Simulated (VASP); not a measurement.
Here is a VASP 6.6.1 calculation.

Contents of INCAR:

```
ALGO = Normal
EDIFF = 1E-8
ENCUT = 400
GGA = PE
GGA_COMPAT = False
ISIF = 2
ISMEAR = -1
LASPH = True
LCHARG = False
LEFG = True
LREAL = False
LWAVE = False
NBANDS = 16
NELM = 120
PREC = Accurate
SIGMA = 0.02
```

Contents of KPOINTS:

```
k-points
0
Gamma
  9 9 9
```

The input POSCAR:

```
ZnSe
1.0
    0.0000000000      2.8324425407      2.8324425407
    2.8324425407      0.0000000000      2.8324425407
    2.8324425407      2.8324425407      0.0000000000
Zn Se
1 1
Direct
    0.0000000000      0.0000000000      0.0000000000
    0.2500000000      0.2500000000      0.2500000000
```

Potentials or basis: VASP PAW PBE potentials, release 64 (Zn, Se).

Run with:

```console
$ cat potpaw_PBE.64/Zn/POTCAR potpaw_PBE.64/Se/POTCAR > POTCAR
$ mpirun -np 1 vasp_std > vasp.out
```

Q: Estimate the pressure.

A: 2.2 GPa.

Q: Predict the band gap on the k mesh.

A: 1.30 eV.

Timing: the VASP run behind this (2 atoms in its input) took 15 s (wall time) on one MPI rank of Intel Xeon 8481C. The host was shared with other jobs.
